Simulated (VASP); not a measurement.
Set up this calculation in VASP 6.6.1, as the native input.

- Task: single point
- Functional: PBE
- Dispersion: D4
- Potentials or basis: VASP PAW PBE potentials, release 64 (Y_sv, Li_sv)
- Cutoff: 520 eV
- k mesh: 6 × 6 × 6
- Occupations: fermi-dirac, width 0.05 eV
- Spin: no spin polarisation
- Dipole correction: no
- Further INCAR settings: ALGO = Normal; EDIFF = 1e-06; NBANDS = 26

The structure of LiY3 lies in POSCAR:

```
LiY3
1.0
    0.0000000000      3.8634442238      3.8634442238
    3.8634442238      0.0000000000      3.8634442238
    3.8634442238      3.8634442238      0.0000000000
Y Li
3 1
Direct
    0.5000000000      0.5000000000      0.5000000000
    0.7500000000      0.7500000000      0.7500000000
    0.2500000000      0.2500000000      0.2500000000
    0.0000000000      0.0000000000      0.0000000000
```

One way to write it, as run:

INCAR

```
SYSTEM = LiY3
  PREC = Accurate
  ENCUT = 520
  EDIFF = 1E-6
  ISMEAR = -1
  SIGMA = 0.05
  LREAL = .FALSE.
  LASPH = .TRUE.
  NELM = 60
  ALGO = Normal
  ISIF = 2
  LWAVE = .FALSE.
  LCHARG = .FALSE.
  GGA = PE
  IVDW = 13
  NBANDS = 26
```

KPOINTS

```
regular mesh
0
G
  6 6 6
  0 0 0
```

Potentials or basis: VASP PAW PBE potentials, release 64 (Y_sv, Li_sv).

Command:

```bash
$ cat potpaw_PBE.64/Y_sv/POTCAR potpaw_PBE.64/Li_sv/POTCAR > POTCAR
$ mpirun -np 1 vasp_std > vasp.out
```

Results of the run:

```
Band gap on the k mesh     : zero (bands 18 and 19 overlap by 0.83 eV)
Dispersion energy per atom : -0.179 eV
```

It took 50 s on 1 thread of Intel(R) Xeon(R) Platinum 8488C (Sapphire Rapids) (shared host), peak memory 0.28 GiB.
